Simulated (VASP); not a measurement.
A run of VASP 6.6.1 is set up as follows.

File INCAR:

```
PREC = Accurate
ENCUT = 600
EDIFF = 1E-6
ISMEAR = 0
SIGMA = 0.2
LREAL = F
LASPH = T
NELM = 120
ALGO = Normal
ISIF = 2
LWAVE = F
LCHARG = F
GGA = PE
NBANDS = 32
GGA_COMPAT = F
```

KPOINTS

```
regular mesh
0
Gamma
  3 3 3
```

The input POSCAR:

```
CsNa4Mg3
1.0
    6.6359271492      0.0000000000      0.0000000000
    0.0000000000      6.6359271492      0.0000000000
    0.0000000000      0.0000000000      6.6359271492
Cs Na Mg
1 4 3
Direct
    0.0000000000      0.0000000000      0.0000000000
    0.5000000000      0.0000000000      0.0000000000
    0.0000000000      0.5000000000      0.0000000000
    0.0000000000      0.0000000000      0.5000000000
    0.5000000000      0.5000000000      0.5000000000
    0.0000000000      0.5000000000      0.5000000000
    0.5000000000      0.0000000000      0.5000000000
    0.5000000000      0.5000000000      0.0000000000
```

Potentials or basis: VASP PAW PBE potentials, release 64 (Cs_sv, Na_pv, Mg).

Run with:

```sh
$ cat potpaw_PBE.64/Cs_sv/POTCAR potpaw_PBE.64/Na_pv/POTCAR potpaw_PBE.64/Mg/POTCAR > POTCAR
$ mpirun -np 1 vasp_std > vasp.out
```

Problem. Predict the pressure.

Solution. 0.6 GPa.

Problem. Predict the band gap on the k mesh.

Solution. Zero (an odd number of electrons rules out a gap without spin polarisation).

Caveat: spin-orbit coupling is left out, which moves the levels of the heavy elements.

The PBE single point behind this (8 atoms in its input) took 62 s of wall time on one MPI rank of Intel Xeon 8481C. The host was shared with other jobs.
